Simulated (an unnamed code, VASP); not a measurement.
# Two plane-wave programs on Zr2B

```
Zr B
1.0
     3.23844    0.00000    0.00000
     0.00000    3.23844    0.00000
     0.00000    0.00000    6.61808
Zr B
4 2
Direct
  0.50000 0.00000 0.36924
  0.00000 0.50000 0.63076
  0.50000 0.50000 0.00000
  0.00000 0.00000 0.00000
  0.00000 0.50000 0.27315
  0.50000 0.00000 0.72685
```

Change from the starting cell: species swapped into the TbSe2 type (P4/nmm, No. 129).

Alike in both runs: task relaxation of cell and atoms; functional PBE; k mesh 6 × 6 × 4; occupations gaussian, width 0.1 eV; no spin polarisation.

|  | VASP | unnamed code |
| --- | --- | --- |
| version | VASP 6.6.1 | unnamed code |
| potentials or method | VASP PAW PBE potentials, release 64 (Zr_sv, B), cutoff 600 eV | scalar-relativistic, plane waves, PAW |
| valence electrons in the cell | 54 | 54 |

The unnamed code gave:

- gap on the k mesh at the Fermi level, each at its own relaxed structure (eV): none
- relaxed volume (Å³/atom): 16.72
- relaxed length of the cell vector where the two differ most in proportion (Å): 7.012

Task: Estimate VASP's values.

Result: gap on the k mesh at the Fermi level, each at its own relaxed structure (eV): none; relaxed volume (Å³/atom): 16.74; relaxed length of the cell vector where the two differ most in proportion (Å): 7.016.

A gap of «none» marks a metal or a gap that the smearing closes.

Noted on VASP's run: the volume moved by over 15 %.

Run times:

- unnamed code: 72 s of wall time on 1 thread of an Intel Xeon Platinum 8259CL (Skylake/Cascade Lake), started by `dft run input.yaml --threads 1 --pin off --max-ram 2560MiB --backend cpu --events-out ev --progress --plain --runs-dir out`.

Each time is that of a single run on a host shared with other jobs, which can slow it. The unnamed code's time covers its whole relaxation, of 11 steps. The unnamed code was a development build.
